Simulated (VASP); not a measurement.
# Cu in VASP: single point with LDA

Aim: the single point of Cu with LDA.

Everything below comes from runs of VASP 6.6.1. Logs are shortened: lines on timing, memory, paths and dates and some standing lists are left out, and cuts for length are marked.

### Step 1. The cell of the first run

The cell holds a slab with vacuum, 16 atoms: a = 4.986 Å, b = 4.986 Å, c = 18.006 Å, α = 90.00°, β = 90.00°, γ = 90.00°.

### Step 2. Single point, LDA

INCAR reads:

```
PREC = Accurate ; ENCUT = 520
EDIFF = 1E-6 ; ISMEAR = 1
SIGMA = 0.1 ; LREAL = False
LASPH = True ; NELM = 120
ALGO = Normal ; ISIF = 2
LWAVE = False ; LCHARG = True
GGA = CA ; LELF = True
LVHAR = True ; NBANDS = 102
GGA_COMPAT = False ; NELMDL = -8
```

KPOINTS reads:

```
Automatic mesh
0
Gamma
  6 6 1
```

POSCAR reads:

```
Cu
1.0
    4.9862937880      0.0000000000      0.0000000000
    0.0000000000      4.9862937880      0.0000000000
    0.0000000000      0.0000000000     18.0056637285
Cu
16
Direct
    0.0000000000      0.0000000000      0.0000000000
    0.0000000000      0.0000000000      0.1952203505
    0.0000000000      0.5000000000      0.0000000000
    0.0000000000      0.5000000000      0.1952203505
    0.5000000000      0.0000000000      0.0000000000
    0.5000000000      0.0000000000      0.1952203505
    0.5000000000      0.5000000000      0.0000000000
    0.5000000000      0.5000000000      0.1952203505
    0.2500000000      0.2500000000      0.0972702789
    0.2500000000      0.2500000000      0.2897641488
    0.2500000000      0.7500000000      0.0972702789
    0.2500000000      0.7500000000      0.2897641488
    0.7500000000      0.2500000000      0.0972702789
    0.7500000000      0.2500000000      0.2897641488
    0.7500000000      0.7500000000      0.0972702789
    0.7500000000      0.7500000000      0.2897641488
```

Potentials or basis: VASP PAW LDA potentials, release 64 (Cu).

On the command line:

```sh
$ cat potpaw_LDA.64/Cu/POTCAR > POTCAR
$ mpirun -np 1 vasp_std > vasp.out
```

OUTCAR:

```text
PREC = Accurate
   ENCUT = 520
   EDIFF = 1E-6
   ISMEAR = 1
   LREAL = False
   LASPH = True
   NELM = 120
   ISIF = 2
   GGA = CA
   NELMDL = -8

 ion  position               nearest neighbor table
   1  0.000  0.000  0.000-   9 2.49  11 2.49  13 2.49  15 2.49   3 2.49   5 2.49   3 2.49   5 2.49

   2  0.000  0.000  0.195-  10 2.45  12 2.45  14 2.45  16 2.45   4 2.49   6 2.49   4 2.49   6 2.49
                            15 2.49   9 2.49  13 2.49  11 2.49
   3  0.000  0.500  0.000-   9 2.49  11 2.49  13 2.49  15 2.49   1 2.49   7 2.49   1 2.49   7 2.49

   4  0.000  0.500  0.195-  10 2.45  12 2.45  14 2.45  16 2.45   2 2.49   8 2.49   2 2.49   8 2.49
                            15 2.49   9 2.49  13 2.49  11 2.49
   5  0.500  0.000  0.000-   9 2.49  11 2.49  13 2.49  15 2.49   1 2.49   7 2.49   7 2.49   1 2.49

   6  0.500  0.000  0.195-  10 2.45  12 2.45  14 2.45  16 2.45   2 2.49   8 2.49   8 2.49   2 2.49
                            15 2.49   9 2.49  13 2.49  11 2.49
   7  0.500  0.500  0.000-   9 2.49  11 2.49  13 2.49  15 2.49   3 2.49   5 2.49   5 2.49   3 2.49
[... 11 lines left out ...]
  13  0.750  0.250  0.097-   1 2.49   3 2.49   5 2.49   7 2.49   9 2.49  15 2.49  15 2.49   9 2.49
                             2 2.49   6 2.49   4 2.49   8 2.49
  14  0.750  0.250  0.290-   2 2.45   4 2.45   6 2.45   8 2.45  10 2.49  16 2.49  16 2.49  10 2.49

  15  0.750  0.750  0.097-   1 2.49   3 2.49   5 2.49   7 2.49  11 2.49  13 2.49  13 2.49  11 2.49
                             2 2.49   6 2.49   4 2.49   8 2.49
  16  0.750  0.750  0.290-   2 2.45   4 2.45   6 2.45   8 2.45  12 2.49  14 2.49  14 2.49  12 2.49

  LATTYP: Found a simple tetragonal cell.
 ALAT       =     4.9862937880
 C/A-ratio  =     3.6110314582

  Lattice vectors:

 A1 = (   4.9862937880,   0.0000000000,   0.0000000000)
 A2 = (   0.0000000000,   4.9862937880,   0.0000000000)
 A3 = (   0.0000000000,   0.0000000000,  18.0056637285)

Analysis of symmetry for initial positions (statically):
=====================================================================
 Subroutine PRICEL returns following result:

  LATTYP: Found a simple tetragonal cell.
 ALAT       =     2.4931468940
 C/A-ratio  =     7.2220629165

  Lattice vectors:

 A1 = (   2.4931468940,   0.0000000000,   0.0000000000)
 A2 = (   0.0000000000,   2.4931468940,   0.0000000000)
 A3 = (   0.0000000000,   0.0000000000,  18.0056637285)

   4 primitive cells build up your supercell.

 Routine SETGRP: Setting up the symmetry group for a
 simple tetragonal supercell.

 Subroutine GETGRP returns: Found  8 space group operations
 (whereof  8 operations were pure point group operations)
 out of a pool of 16 trial point group operations.

The static configuration has the point symmetry C_4v.

Analysis of symmetry for dynamics (positions and initial velocities):
=====================================================================
 Subroutine PRICEL returns following result:

  LATTYP: Found a simple tetragonal cell.
 ALAT       =     2.4931468940
 C/A-ratio  =     7.2220629165

  Lattice vectors:

 A1 = (   2.4931468940,   0.0000000000,   0.0000000000)
 A2 = (   0.0000000000,   2.4931468940,   0.0000000000)
 A3 = (   0.0000000000,   0.0000000000,  18.0056637285)

   4 primitive cells build up your supercell.

 Routine SETGRP: Setting up the symmetry group for a
 simple tetragonal supercell.

 Subroutine GETGRP returns: Found  8 space group operations
 (whereof  8 operations were pure point group operations)
 out of a pool of 16 trial point group operations.

The dynamic configuration has the point symmetry C_4v.

 Subroutine INISYM returns: Found  8 space group operations
 (whereof  8 operations are pure point group operations),
 and found     4 'primitive' translations

----------------------------------------------------------------------------------------

                                     Primitive cell

  volume of cell :     111.9193

  direct lattice vectors                    reciprocal lattice vectors
     2.493146894  0.000000000  0.000000000     0.401099511  0.000000000  0.000000000
     0.000000000  2.493146894  0.000000000     0.000000000  0.401099511  0.000000000
     0.000000000  0.000000000 18.005663729     0.000000000  0.000000000  0.055538080

  length of vectors
     2.493146894  2.493146894 18.005663729     0.401099511  0.401099511  0.055538080

  position of ions in fractional coordinates (direct lattice)
     0.000000000  0.000000000  0.000000000
     0.000000000  0.000000000  0.195220351
     0.500000000  0.500000000  0.097270279
     0.500000000  0.500000000  0.289764149

  ion indices of the primitive-cell ions
   primitive index   ion index
                 1           1
                 2           2
                 3           9
                 4          10

----------------------------------------------------------------------------------------

 KPOINTS: Automatic mesh

Automatic generation of k-mesh.
 Grid dimensions read from file:
 generate k-points for:    6    6    1

 Generating k-lattice:

  Cartesian coordinates                     Fractional coordinates (reciprocal lattice)
     0.033424959  0.000000000  0.000000000     0.166666667  0.000000000  0.000000000
     0.000000000  0.033424959  0.000000000     0.000000000  0.166666667  0.000000000
     0.000000000  0.000000000  0.055538080     0.000000000  0.000000000  1.000000000

  Length of vectors
     0.033424959  0.033424959  0.055538080

  Shift w.r.t. Gamma in fractional coordinates (k-lattice)
     0.000000000  0.000000000  0.000000000

 Subroutine IBZKPT returns following result:
 ===========================================

 Found     10 irreducible k-points:

 Following reciprocal coordinates:
            Coordinates               Weight
  0.000000  0.000000  0.000000      1.000000
  0.166667  0.000000  0.000000      4.000000
  0.333333  0.000000  0.000000      4.000000
  0.500000  0.000000  0.000000      2.000000
  0.166667  0.166667  0.000000      4.000000
  0.333333  0.166667  0.000000      8.000000
  0.500000  0.166667  0.000000      4.000000
  0.333333  0.333333  0.000000      4.000000
  0.500000  0.333333  0.000000      4.000000
  0.500000  0.500000  0.000000      1.000000
   k-points           NKPTS =     10   k-points in BZ     NKDIM =     10   number of bands    NBANDS=    102
   number of dos      NEDOS =    301   number of ions     NIONS =     16
   total plane-waves  NPLWV = 224000
   dimension x,y,z NGX =    40 NGY =   40 NGZ =  140
   dimension x,y,z NGXF=    80 NGYF=   80 NGZF=  280
   ions per type =              16
   NGX,Y,Z   is equivalent  to a cutoff of  13.34, 13.34, 12.93 a.u.
   NGXF,Y,Z  is equivalent  to a cutoff of  26.67, 26.67, 25.85 a.u.
 SYSTEM =  unknown system
   PREC   = accura    normal or accurate (medium, high low for compatibility)
   ISTART =      0    job   : 0-new  1-cont  2-samecut
   ICHARG =      2    charge: 1-file 2-atom 10-const
   ISPIN  =      1    spin polarized calculation?
   LNONCOLLINEAR =      F non collinear calculations
   LSORBIT =      F    spin-orbit coupling
   LASPH  =      T    aspherical Exc in radial PAW
   ENCUT  =  520.0 eV  38.22 Ry    6.18 a.u.   9.27  9.27 33.48*2*pi/ulx,y,z
   NELM   =    120;   NELMIN=  2; NELMDL= -8     # of ELM steps
   EDIFF  = 0.1E-05   stopping-criterion for ELM
   LREAL  =      F    real-space projection
   EDIFFG = 0.1E-04   stopping-criterion for IOM
   NSW    =      0    number of steps for IOM
   IBRION =     -1    ionic relax: 0-MD 1-quasi-New 2-CG
   NFREE  =      0    steps in history (QN), initial steepest desc. (CG)
   ISIF   =      2    stress and relaxation
   ISYM   =      2    0-nonsym 1-usesym 2-fastsym
   POTIM  = 0.5000    time-step for ionic-motion
   TEBEG  =    0.0;   TEEND  =   0.0 temperature during run
   PSTRESS=    0.0 pullay stress
   NELECT =     176.0000    total number of electrons
   NUPDOWN=      -1.0000    fix difference up-down
   EMIN   =  10.00;   EMAX   =-10.00  energy-range for DOS
   EFERMI =   0.00;   METHOD = LEGACY
   ISMEAR =     1;   SIGMA  =   0.10  broadening in eV -4-tet -1-fermi 0-gaus
   EFERMI_NEDOS =   21; number of points for ismear=-14 and -15
   IALGO  =     38    algorithm
   IMIX   =      4    mixing-type and parameters
     AMIX     =   0.40;   BMIX     =  1.00
     AMIX_MAG =   1.60;   BMIX_MAG =  1.00
  volume/ion in A,a.u.               =      27.98       188.82
  Fermi-wavevector in a.u.,A,eV,Ry     =   1.199290  2.266329 19.569202  1.438296
  Thomas-Fermi vector in A             =   2.335156
   LORBIT       =      0    0 simple, 1 ext, 2 COOP (PROOUT), +10 PAW based schemes
   GGA     = CA    functional components
   LHFCALC =     F    Hartree Fock is set to
   AEXX    =    0.0000 exact exchange contribution
   IVDW    =     0    specifies the selected vdW correction
   LEPSILON=     F    determine dielectric tensor
   LRPA    =     F    only Hartree local field effects (RPA)
 non-spin polarized calculation
 Methfessel and Paxton  Order N= 1 SIGMA  =   0.10
  energy-cutoff  :      520.00
  volume of cell :      447.68
 maximum number of plane-waves:     12098
 NGX is ok and might be reduce to    40

 number of electron     176.0000157 magnetization

 Free energy of the ion-electron system (eV)
  ---------------------------------------------------
  ext. energy  EPLUGINS =         0.00000000
  ---------------------------------------------------
  free energy    TOTEN  =       -69.13606114 eV

  energy without entropy =      -69.13613991  energy(sigma->0) =      -69.13608740

 E-fermi :   0.2328     XC(G=0):  -6.4114

 val. band max:        0.1954463893   @ k =   0.1667   0.0000   0.0000
 cond. band min:       0.2390287447   @ k =   0.0000   0.0000   0.0000
 fundamental gap:      0.0435823554
 Fermi energy:         0.2327593108

 k-point     1 :       0.0000    0.0000    0.0000
  band No.  band energies     occupation
      1      -9.0091      2.00000
      2      -7.2418      2.00000
      3      -5.2025      2.00000
      4      -5.0834      2.00000
      5      -5.0834      2.00000
      6      -5.0360      2.00000
[... 1019 lines left out ...]
     99       5.6032      0.00000
    100       5.6032      0.00000
 [bands above 100 left out]

------------------------ aborting loop because EDIFF is reached ----------------------------------------

  FORCE on cell =-STRESS in cart. coord.  units (eV):
  Direction    XX          YY          ZZ          XY          YZ          ZX
  --------------------------------------------------------------------------------------
  -------------------------------------------------------------------------------------
  Total       -6.9391706     -6.9391706     -0.8540223      0.0000000      0.0000000     -0.0000000
  in kB      -24.8343781    -24.8343781     -3.0564334      0.0000000      0.0000000     -0.0000000
  external PRESSURE =     -17.5750632 kB  Pullay stress =       0.0000000 kB

 VOLUME and BASIS-vectors are now :
 -----------------------------------------------------------------------------
  energy-cutoff  :      520.00
  volume of cell :      447.68
      direct lattice vectors                 reciprocal lattice vectors
     4.986293788  0.000000000  0.000000000     0.200549755  0.000000000  0.000000000
     0.000000000  4.986293788  0.000000000     0.000000000  0.200549755  0.000000000
     0.000000000  0.000000000 18.005663729     0.000000000  0.000000000  0.055538080

 POSITION                                       TOTAL-FORCE (eV/Angst)
 -----------------------------------------------------------------------------------
      0.00000      0.00000      0.00000         0.000000      0.000000      0.182154
      0.00000      0.00000      3.51507        -0.000000     -0.000000     -0.016956
      0.00000      2.49315      0.00000         0.000000      0.000000      0.182154
      0.00000      2.49315      3.51507         0.000000     -0.000000     -0.016956
      2.49315      0.00000      0.00000         0.000000      0.000000      0.182154
      2.49315      0.00000      3.51507        -0.000000     -0.000000     -0.016956
[... 8 lines left out ...]
      3.73972      3.73972      1.75142        -0.000000     -0.000000     -0.210127
      3.73972      3.73972      5.21740        -0.000000      0.000000      0.044928
 -----------------------------------------------------------------------------------
    total drift:                               -0.000000      0.000000      0.002675

  FREE ENERGIE OF THE ION-ELECTRON SYSTEM (eV)
  ---------------------------------------------------
  free  energy   TOTEN  =       -69.1360611445 eV

  energy  without entropy=      -69.1361399131  energy(sigma->0) =      -69.13608740
```

Run time: 24 min. Hardware: 1 thread of Oxide Virtual Turin-like, shared host; peak memory 0.51 GiB.

What came out:

| Quantity | Value |
| --- | --- |
| Free energy | -69.1361 eV |
| Largest force | 0.210 eV/Å |
| Band gap on the k mesh | zero (bands 88 and 89 overlap by 1.08 eV) |

Forces in eV/Å, atoms in the order of the input:
```
Cu   0.000  0.000  0.182
Cu   0.000  0.000 -0.017
Cu   0.000  0.000  0.182
Cu   0.000  0.000 -0.017
Cu   0.000  0.000  0.182
Cu   0.000  0.000 -0.017
Cu   0.000  0.000  0.182
Cu   0.000  0.000 -0.017
Cu   0.000  0.000 -0.210
Cu   0.000  0.000  0.045
Cu   0.000  0.000 -0.210
Cu   0.000  0.000  0.045
Cu   0.000  0.000 -0.210
Cu   0.000  0.000  0.045
Cu   0.000  0.000 -0.210
Cu   0.000  0.000  0.045
```

Caveat: there is no dipole correction, which matters where the two faces differ.

The gap in the log of VASP goes by the Fermi energy; the results here count the filled bands.